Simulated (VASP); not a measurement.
Runs of VASP 6.6.1 on Ru. The structure is that of space group Pm-3m (No. 221), or close to it. The cells are those of the table. 

```csv
task,cell,cutoff (eV),k mesh for the DOS,occupations for the DOS,gap on the mesh (eV),pressure (GPa)
electric field gradients,"a = 2.553 Å, 1 atom",400,-,-,none,-10.3
single point,"a = 2.469 Å, 1 atom",520,-,-,none,(a)
electric field gradients,"a = 2.490 Å, 1 atom",400,-,-,none,5.2
relaxation of cell and atoms,"relaxed from a = 2.560 Å, 1 atom",600,-,-,none,0.0
single point,"a = 2.512 Å, 1 atom",520,-,-,none,0.1
electric field gradients,"a = 2.469 Å, 1 atom",400,-,-,none,(c)
single point,"a = 2.553 Å, 1 atom",520,-,-,none,-9.6
single point,"a = 2.532 Å, 1 atom",520,-,-,none,-5.1
electric field gradients,"a = 2.532 Å, 1 atom",400,-,-,none,-5.9
electric field gradients,"a = 2.512 Å, 1 atom",400,-,-,none,(b)
```

Alike in all rows: level PBE; potentials or basis VASP PAW PBE potentials, release 64 (Ru_pv); no spin polarisation; k mesh 13 × 13 × 13; smearing fermi-dirac 0.08 eV.

Estimate the missing entries.

(a) 12.9; (b) -0.7; (c) 12.1.

A k mesh can miss the band edges, and the runs leave out spin-orbit coupling on Ru.

A gap of «none» marks levels without a gap at the run's occupations.

Run times: 10 timed runs behind this took 2.9 to 25 s of wall time each (median 5.2 s), on one MPI rank of Intel Xeon 6975P-C (Granite Rapids). Among them: PBE single point (4 runs), 5.5 to 7.5 s each; PBE cell relaxation, 25 s. Launch command: `mpirun -np 1 vasp_std > vasp.out`. Each time covers all that its run computed. The hosts were shared with other jobs.
